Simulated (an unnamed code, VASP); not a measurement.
# Two plane-wave programs on CoO

Contents of INCAR:

```
SYSTEM = CoO
  PREC = Accurate
  ENCUT = 520
  EDIFF = 1E-8
  ISMEAR = 0
  SIGMA = 0.05
  LREAL = .False.
  LASPH = .True.
  NELM = 200
  ALGO = Normal
  ISIF = 2
  LWAVE = .False.
  LCHARG = .False.
  ISPIN = 2
  MAGMOM = 2.8 -2.8 0 0
  LORBIT = 11
  LMAXMIX = 4
  LDAU = .True.
  LDAUTYPE = 2
  LDAUL = 2 -1
  LDAUU = 3.3 0
  LDAUJ = 0 0
  LDAUPRINT = 1
  GGA = PE
  LEFG = .True.
  NBANDS = 27
  GGA_COMPAT = .False.
```

Contents of KPOINTS:

```
regular mesh
0
Gamma
  10 10 10
  0 0 0
```

File POSCAR:

```
CoO
1.0
   -2.1310873345     -2.1310873345      4.2920764659
   -4.2920764659     -2.1310873345      2.1310873345
   -2.1310873345     -4.2920764659      2.1310873345
Co O
2 2
Direct
    0.0000000000      0.0000000000      0.0000000000
    0.5000000000      0.5000000000      0.5000000000
    1.2499999996     -0.7500000004     -0.7500000004
    1.7500000004     -0.2499999996     -0.2499999996
```

Input for the unnamed code:

```yaml
crystal:
  lattice:
    - [-2.1310873345, -2.1310873345, 4.2920764659]
    - [-4.2920764659, -2.1310873345, 2.1310873345]
    - [-2.1310873345, -4.2920764659, 2.1310873345]
  atoms:
    - { symbol: Co, position: [0.0, 0.0, 0.0], spin: 2.8 }
    - { symbol: O, position: [1.2499999996, -0.7500000004, -0.7500000004] }
    - { symbol: Co, position: [0.5, 0.5, 0.5], spin: -2.8 }
    - { symbol: O, position: [1.7500000004, -0.2499999996, -0.2499999996] }
basis:
  ecutwfc: 420
  ecutrho_ratio: 4
kpoints:
  mp_grid: { grid: [10, 10, 10] }
hamiltonian:
  xc: pbe
  hubbard: { sites: [{ species: Co, l: d, u_eff: 3.3 }] }
scf:
  occupations: { method: gaussian, width: 0.05 }
  lower_state_search: "off"
output:
  forces: true
  stress: true
  eigenvalues: true
  populations: true
  hubbard: { sites: [{ species: Co, l: d }] }
  efg:
    contact_densities: true
    quadrupole_moments_barn: { Co: 0.42, O: -0.02558 }
magnetization:
  spin_polarized: true
checkpoint:
  read: start.run
  write: ck
  compress: false
  write_wavefunctions: false
  write_every: 100000
```

Alike in both runs: task electric field gradients; functional PBE; k mesh 10 × 10 × 10; occupations gaussian, width 0.05 eV; collinear spin; Hubbard terms Co d U = 3.3 eV.

```csv
,VASP,unnamed code
version,VASP 6.6.1,unnamed code
potentials or method,"VASP PAW PBE potentials, release 64 (Co, O)","scalar-relativistic, plane waves, PAW"
plane-wave cutoff (eV),520,420
valence electrons in the cell,30,46
```

|  | VASP | unnamed code | unnamed code less VASP |
| --- | --- | --- | --- |
| pressure (GPa) | -6.7 | 0.0 | +6.68 |
| net moment per atom (μB) | 0.00 | 0.00 | 0.000 |
| size of the moment on the site where the two differ most (μB) | 2.66 | 2.54 | -0.117 |

Site moments also hang on the region over which each program counts them. The programs project onto different local orbitals, so the same U acts differently, and such runs can settle in different states. VASP's potentials hold 30 valence electrons a cell and the unnamed code's 46, so a difference there can come from the potentials and not from the codes. The unnamed code's warnings: stability check not made.

Run times:

- unnamed code: 27 s of wall time on 2 threads of an Intel Xeon at 2.5 GHz (Skylake/Cascade Lake), started by `dft run input.yaml --threads 2 --pin off --max-ram 5120MiB --backend cpu --events-out ev --progress --plain --runs-dir out`.

Each run was timed once on a shared host, so it is rough. A run may also have computed things that aren't shown. The unnamed code was a development build. These times show the scale of the cost.
